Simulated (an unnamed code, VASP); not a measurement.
# One calculation of ScGaTeSe2, two programs

INCAR

```
SYSTEM = ScGaTeSe2
ALGO     = Normal         ! electronic algorithm
EDIFF    = 1E-7           ! SCF threshold, eV
EDIFFG   = -0.01          ! ionic threshold
ENCUT    = 600            ! plane-wave cutoff, eV
GGA      = PE             ! functional
IBRION   = 2              ! ionic algorithm
ISIF     = 3              ! what is computed and relaxed
ISMEAR   = 0              ! smearing method
LASPH    = .True.         ! aspherical terms in the spheres
LCHARG   = .False.        ! write CHGCAR
LREAL    = .False.        ! projectors in reciprocal space
LWAVE    = .False.        ! write WAVECAR
NELM     = 60             ! most SCF steps
NSW      = 100            ! ionic steps
PREC     = Accurate       ! precision mode
SIGMA    = 0.1            ! smearing width, eV
```

File KPOINTS:

```
k-points
0
Gamma
  12 12 4
  0 0 0
```

The input POSCAR:

```
ScGaTeSe2
1.0
    3.9022403393      0.0000000000      0.0000000000
   -1.9511201697      3.3794392655      0.0000000000
    0.0000000000      0.0000000000     10.3980957699
Sc Ga Te Se
1 1 1 2
Direct
    0.6666666667      0.3333333333      0.8062109946
    0.3333333333      0.6666666667      0.1993598042
    0.0000000000      0.0000000000      0.0013720474
    0.3333333333      0.6666666667      0.6801057685
    0.6666666667      0.3333333333      0.3129513853
```

Input for the unnamed code:

```yaml
crystal:
  lattice:
    - [3.9022403393, 0.0, 0.0]
    - [-1.9511201697, 3.3794392655, 0.0]
    - [0.0, 0.0, 10.3980957699]
  atoms:
    - { symbol: Sc, position: [0.6666666667, 0.3333333333, 0.8062109946] }
    - { symbol: Ga, position: [0.3333333333, 0.6666666667, 0.1993598042] }
    - { symbol: Te, position: [0.0, 0.0, 0.0013720474] }
    - { symbol: Se, position: [0.3333333333, 0.6666666667, 0.6801057685] }
    - { symbol: Se, position: [0.6666666667, 0.3333333333, 0.3129513853] }
basis:
  ecutwfc: 420
kpoints:
  mp_grid: { grid: [12, 12, 4] }
hamiltonian:
  xc: pbe
scf:
  occupations: { method: gaussian, width: 0.1 }
output:
  forces: true
  stress: true
  eigenvalues: true
  write_density: true
  write_potential: true
  elf: true
  volumetric_format: npy
relax:
  adjacent_minimum: "off"
  f_tol: 0.01
  max_steps: 80
  cell: { stress_tol: 0.05 }
```

Change from the starting cell: species swapped into the NaLiZnS2 type (P3m1, No. 156).

Alike in both runs: task relaxation of cell and atoms; functional PBE; k mesh 12 × 12 × 4; occupations gaussian, width 0.1 eV; no spin polarisation.

|  | VASP | unnamed code |
| --- | --- | --- |
| version | VASP 6.6.1 | unnamed code |
| potentials or method | VASP PAW PBE potentials, release 64 (Sc_sv, Ga_d, Te, Se) | scalar-relativistic, plane waves, PAW |
| plane-wave cutoff (eV) | 600 | 420 |
| valence electrons in the cell | 42 | 72 |

The unnamed code gave:

```
gap on the k mesh at the Fermi level, each at its own relaxed structure (eV)  : none
relaxed volume (Å³/atom)                                                      : 27.97
relaxed length of the cell vector where the two differ most in proportion (Å) : 10.607
```

Question: Which values does VASP return?

Answer: gap on the k mesh at the Fermi level, each at its own relaxed structure (eV): none; relaxed volume (Å³/atom): 27.54; relaxed length of the cell vector where the two differ most in proportion (Å): 10.440.

A gap of «none» marks a metal or a gap that the smearing closes. VASP's potentials hold 42 valence electrons a cell and the unnamed code's 72, so a difference there can come from the potentials and not from the codes.

Spin-orbit coupling is off throughout.

How long it took:

- unnamed code: 5.3 min of wall time on 1 thread of an Intel Xeon at 2.7 GHz, started by `dft run input.yaml --threads 1 --pin off --max-ram 2560MiB --backend cpu --events-out ev --progress --plain --runs-dir out`.

Each time is that of a single run on a shared host, so it is rough. The unnamed code's time covers its whole relaxation, of 7 steps. The unnamed code was a development build. These times show the scale of the cost.
